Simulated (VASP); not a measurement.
# TaN (P6/mmm) in VASP: a series of runs, part 2 of 2

VASP 6.6.1. Earlier steps stand in the parts before.

## (3) Single point, PBE

This run uses another cell than the first one, of 11.69 Å³/atom.

File INCAR:

```
SYSTEM = TaN
PREC = Accurate
ENCUT = 520
EDIFF = 1E-7
ISMEAR = 0
SIGMA = 0.1
LREAL = .False.
LASPH = .True.
NELM = 80
ALGO = Normal
ISIF = 2
LWAVE = .False.
LCHARG = .True.
GGA = PE
LELF = .True.
LVHAR = .True.
NBANDS = 33
```

File KPOINTS:

```
regular mesh
0
Gamma
  12 12 12
  0 0 0
```

File POSCAR:

```
TaN
1.0
    5.2639435748      0.0000000000      0.0000000000
   -2.6319717874      4.5587088599      0.0000000000
    0.0000000000      0.0000000000      2.9217628315
Ta N
3 3
Direct
    0.0000000000      0.0000000000      0.0000000000
    0.3333333333      0.6666666667      0.5000000000
    0.6666666667      0.3333333333      0.5000000000
    0.5000000000      0.0000000000      0.0000000000
    0.5000000000      0.5000000000      0.0000000000
    0.0000000000      0.5000000000      0.0000000000
```

Potentials or basis: VASP PAW PBE potentials, release 64 (Ta_pv, N).

The run is started by

```console
$ cat potpaw_PBE.64/Ta_pv/POTCAR potpaw_PBE.64/N/POTCAR > POTCAR
$ mpirun -np 1 vasp_std > vasp.out
```

It took 9.7 min on 1 thread of Intel Xeon 8259CL, shared host; peak memory 0.33 GiB.

Results (log left out):

| Quantity | Value |
| --- | --- |
| Free energy | -64.8007 eV |
| Pressure | 0.7 GPa |
| Band gap on the k mesh | zero (bands 24 and 25 overlap by 2.09 eV) |

Stress tensor (GPa, compression positive):
```
0.59 0.00 0.00
0.00 0.59 0.00
0.00 0.00 0.87
```

Levels at points of the mesh, in eV from the Fermi level:
```csv
k point,band 20,band 21,band 22,band 23,band 24,band 25,band 26,band 27,band 28,band 29
"(0.00, 0.00, 0.00)",-3.07,-3.07,-2.50,-2.12,-1.24,-1.24,0.84,0.84,1.02,2.03
"(0.50, 0.00, 0.00)",-4.50,-3.37,-2.98,-1.72,-0.76,1.21,1.75,1.76,2.19,2.37
"(0.00, 0.00, 0.50)",-3.62,-3.12,-3.12,-1.93,0.80,0.80,1.48,1.59,2.32,2.32
"(0.50, 0.00, 0.50)",-4.41,-3.34,-3.03,-2.10,-1.24,0.97,1.26,2.94,3.19,3.42
```

Caveat: spin-orbit coupling is left out, which moves the levels of the heavy elements.

## (4) Single point, PBE, collinear spin

File INCAR:

```
PREC     = Accurate       # precision mode
ENCUT    = 520            # plane-wave cutoff, eV
EDIFF    = 1E-6           # SCF threshold, eV
ISMEAR   = 0              # smearing method
SIGMA    = 0.1            # smearing width, eV
LREAL    = False          # projectors in reciprocal space
LASPH    = True           # aspherical terms in the spheres
NELM     = 150            # most SCF steps
ALGO     = Normal         # electronic algorithm
ISIF     = 2              # what is computed and relaxed
LWAVE    = False          # write WAVECAR
LCHARG   = False          # write CHGCAR
ISPIN    = 2              # spin polarisation
MAGMOM   = 1 1 1 0 0 0    # initial moments
LORBIT   = 11             # projections on sites
LMAXMIX  = 4              # l up to which the mixer works
GGA      = PE             # functional
NBANDS   = 37             # bands
```

File KPOINTS:

```
regular mesh
0
Gamma
  6 6 6
```

Edit POSCAR of step 3 so:

```diff
@@ -2,5 +2,5 @@
 1.0
-    5.2639435748      0.0000000000      0.0000000000
-   -2.6319717874      4.5587088599      0.0000000000
-    0.0000000000      0.0000000000      2.9217628315
+    5.2757024537      0.0000000000      0.0000000000
+   -2.6378512268      4.5688923477      0.0000000000
+    0.0000000000      0.0000000000      2.9159365632
 Ta N
```

Potentials or basis: VASP PAW PBE potentials, release 64 (Ta_pv, N).

The run is started by

```console
$ cat potpaw_PBE.64/Ta_pv/POTCAR potpaw_PBE.64/N/POTCAR > POTCAR
$ mpirun -np 1 vasp_std > vasp.out
```

OUTCAR:

```text
PREC = Accurate
   ENCUT = 520
   EDIFF = 1E-6
   ISMEAR = 0
   LREAL = False
   LASPH = True
   NELM = 150
   ISIF = 2
   ISPIN = 2
   LORBIT = 11
   GGA = PE

 ion  position               nearest neighbor table
   1  0.000  0.000  0.000-   6 2.64   6 2.64   4 2.64   4 2.64   5 2.64   5 2.64   3 3.38   3 3.38
                             2 3.38   2 3.38   2 3.38   3 3.38   2 3.38   3 3.38   2 3.38   3 3.38
   2  0.333  0.667  0.500-   4 2.11   4 2.11   6 2.11   6 2.11   5 2.11   5 2.11   3 3.05   3 3.05
                             3 3.05   1 3.38   1 3.38   1 3.38   1 3.38   1 3.38   1 3.38
   3  0.667  0.333  0.500-   4 2.11   4 2.11   6 2.11   6 2.11   5 2.11   5 2.11   2 3.05   2 3.05
                             2 3.05   1 3.38   1 3.38   1 3.38   1 3.38   1 3.38   1 3.38
   4  0.500  0.000  0.000-   2 2.11   3 2.11   2 2.11   3 2.11   1 2.64   1 2.64
   5  0.500  0.500  0.000-   2 2.11   3 2.11   2 2.11   3 2.11   1 2.64   1 2.64
   6  0.000  0.500  0.000-   2 2.11   3 2.11   2 2.11   3 2.11   1 2.64   1 2.64

[... 2122 lines left out ...]
      2.63785      0.00000      0.00000         0.000000      0.000000      0.000000
      1.31893      2.28445      0.00000         0.000000      0.000000      0.000000
     -1.31893      2.28445      0.00000        -0.000000      0.000000      0.000000
 -----------------------------------------------------------------------------------
    total drift:                               -0.000000      0.000000     -0.000000

  FREE ENERGIE OF THE ION-ELECTRON SYSTEM (eV)
  ---------------------------------------------------
  free  energy   TOTEN  =       -64.7704390367 eV

  energy  without entropy=      -64.7669900451  energy(sigma->0) =      -64.76871454

 total charge

# of ion       s       p       d       tot
------------------------------------------
    1        0.273   6.107   2.218   8.598
    2        0.314   6.290   2.372   8.976
    3        0.314   6.290   2.372   8.976
    4        1.249   2.536   0.000   3.785
    5        1.249   2.536   0.000   3.785
    6        1.249   2.536   0.000   3.785
--------------------------------------------------
tot          4.648  26.294   6.962  37.905

 magnetization (x)

# of ion       s       p       d       tot
------------------------------------------
    1       -0.000  -0.000  -0.000  -0.000
    2        0.000  -0.000   0.000   0.000
    3        0.000  -0.000   0.000   0.000
    4        0.000   0.000   0.000   0.000
    5        0.000   0.000   0.000   0.000
    6        0.000   0.000   0.000   0.000
--------------------------------------------------
tot          0.000   0.000  -0.000   0.000
```

stdout:

```text
POSCAR found type information on POSCAR TaN
 POSCAR found :  2 types and       6 ions
 scaLAPACK will be used
 LDA part: xc-table for (Slater+PW92), standard interpolation
 POSCAR, INCAR and KPOINTS ok, starting setup
 FFT: planning ... GRIDC
 FFT: planning ... GRID_SOFT
 FFT: planning ... GRID
 WAVECAR not read
 entering main loop
```

Wall time 4.7 min (1 thread of Intel Xeon 8259CL, shared host); peak memory 0.25 GiB.

What came out:

```
Free energy                                           : -64.7704 eV
Pressure                                              : 0.6 GPa
Band gap on the k mesh                                : zero (filled and empty bands overlap)
Net moment                                            : 0.00 μB per cell
Valence electrons inside the program's atomic spheres : Ta 8.60, 8.98 (each value once); N 3.79
```

Caveat: spin-orbit coupling is left out, which moves the levels of the heavy elements.

## (5) The runs side by side

```csv
task,spin,cell,k mesh,cutoff (eV),gap on the mesh (eV),pressure (GPa)
relaxation of cell and atoms,off,"relaxed from a = 5.276, b = 5.276, c = 2.916 Å, angles 90.0, 90.0, 120.0°, 6 atoms",6 × 6 × 6,600,none,0.0
single point,off,"a = 5.264, b = 5.264, c = 2.922 Å, angles 90.0, 90.0, 120.0°, 6 atoms",12 × 12 × 12,520,none,0.7
single point,collinear,"a = 5.276, b = 5.276, c = 2.916 Å, angles 90.0, 90.0, 120.0°, 6 atoms",6 × 6 × 6,520,none,0.6
```

Alike in all rows: level PBE; potentials or basis VASP PAW PBE potentials, release 64 (Ta_pv, N); smearing gaussian 0.1 eV.

Caveats: spin-orbit coupling is left out, which moves the levels of the heavy elements.

Absolute energies hang on the potentials; compare differences alone.
